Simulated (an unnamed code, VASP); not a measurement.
# ScTl2PtN3: VASP beside the unnamed code

```
CELL_PARAMETERS angstrom
3.29293 -0.00553 0.00680
-1.65126 2.90107 0.01808
0.02436 0.08882 12.31382
ATOMIC_POSITIONS crystal
Sc 0.97740 0.95242 0.41042
Tl 0.30415 0.64457 0.86108
Tl 0.63767 0.31066 0.15933
Pt 0.44806 0.75489 0.59719
N 0.34271 0.65524 0.30964
N 0.64274 0.31969 0.50253
N 0.98060 0.02921 0.65980
```

Change from the starting cell: cell x1, atoms moved at random (sigma 0.15 Å) and cell strained at random (1.5 %), then relaxed without symmetry.

Alike in both runs: task relaxation of cell and atoms; functional PBE; k mesh 6 × 6 × 2; occupations gaussian, width 0.2 eV; no spin polarisation.

|  | VASP | unnamed code |
| --- | --- | --- |
| version | VASP 6.6.1 | unnamed code |
| potentials or method | VASP PAW PBE potentials, release 64 (Sc_sv, Tl_d, Pt, N) | scalar-relativistic, plane waves, PAW |
| plane-wave cutoff (eV) | 600 | 420 |
| valence electrons in the cell | 62 | 70 |

The unnamed code gave:

```
gap on the k mesh at the Fermi level, each at its own relaxed structure (eV)  : none
relaxed volume (Å³/atom)                                                      : 16.62
relaxed length of the cell vector where the two differ most in proportion (Å) : 3.290
```

Problem. Which values does VASP return?

Solution. gap on the k mesh at the Fermi level, each at its own relaxed structure (eV): none; relaxed volume (Å³/atom): 16.57; relaxed length of the cell vector where the two differ most in proportion (Å): 3.294.

A gap of «none» marks a metal or a gap that the smearing closes. VASP's potentials hold 62 valence electrons a cell and the unnamed code's 70, so a difference there can come from the potentials and not from the codes.

The k mesh is coarse, so the values compare programs but aren't converged. Neither program's run includes spin-orbit coupling.

How long it took:

- unnamed code: 277 s of wall time on 1 thread of an Intel Xeon 6975P-C (Granite Rapids), started by `dft run input.yaml --threads 1 --pin off --max-ram 2560MiB --backend cpu --events-out ev --progress --plain --runs-dir out`.

Each run was timed once on a shared host, so it is rough. The unnamed code's time covers its whole relaxation, of 21 steps. The unnamed code was a development build.
